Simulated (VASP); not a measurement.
Wanted: the native input for a VASP 6.6.1 run.

| Quantity | Value |
| --- | --- |
| Task | single point |
| Functional | PBE |
| Potentials or basis | VASP PAW PBE potentials, release 64 (Cd, Te) |
| Cutoff | 500 eV |
| k mesh | 6 × 6 × 6 |
| Occupations | gaussian, width 0.01 eV |
| Spin | no spin polarisation |
| Dipole correction | no |
| Further INCAR settings | ALGO = Normal; EDIFF = 1e-06; NBANDS = 16 |

The structure of CdTe lies in POSCAR:

```
CdTe
1.0
    0.0000000000      3.2799012430      3.2799012430
    3.2799012430      0.0000000000      3.2799012430
    3.2799012430      3.2799012430      0.0000000000
Cd Te
1 1
Direct
    0.0000000000      0.0000000000      0.0000000000
    0.2500000000      0.2500000000      0.2500000000
```

The input as run:

INCAR

```
ALGO = Normal
EDIFF = 1E-6
ENCUT = 500
GGA = PE
GGA_COMPAT = False
ISIF = 2
ISMEAR = 0
LASPH = True
LCHARG = False
LREAL = False
LWAVE = False
NBANDS = 16
NELM = 120
PREC = Accurate
SIGMA = 0.01
```

KPOINTS

```
k-points
0
Gamma
  6 6 6
```

Potentials or basis: VASP PAW PBE potentials, release 64 (Cd, Te).

Run with:

```console
$ cat potpaw_PBE.64/Cd/POTCAR potpaw_PBE.64/Te/POTCAR > POTCAR
$ mpirun -np 1 vasp_std > vasp.out
```

Results of the run:

```yaml
Pressure: 1.1 GPa
Band_gap_on_the_k_mesh: 0.66 eV, direct
```

Caveat: spin-orbit coupling is left out, which moves the levels of the heavy elements.

It took 33 s on 1 thread of Intel Xeon 8259CL, on a shared host, peak memory 0.21 GiB.
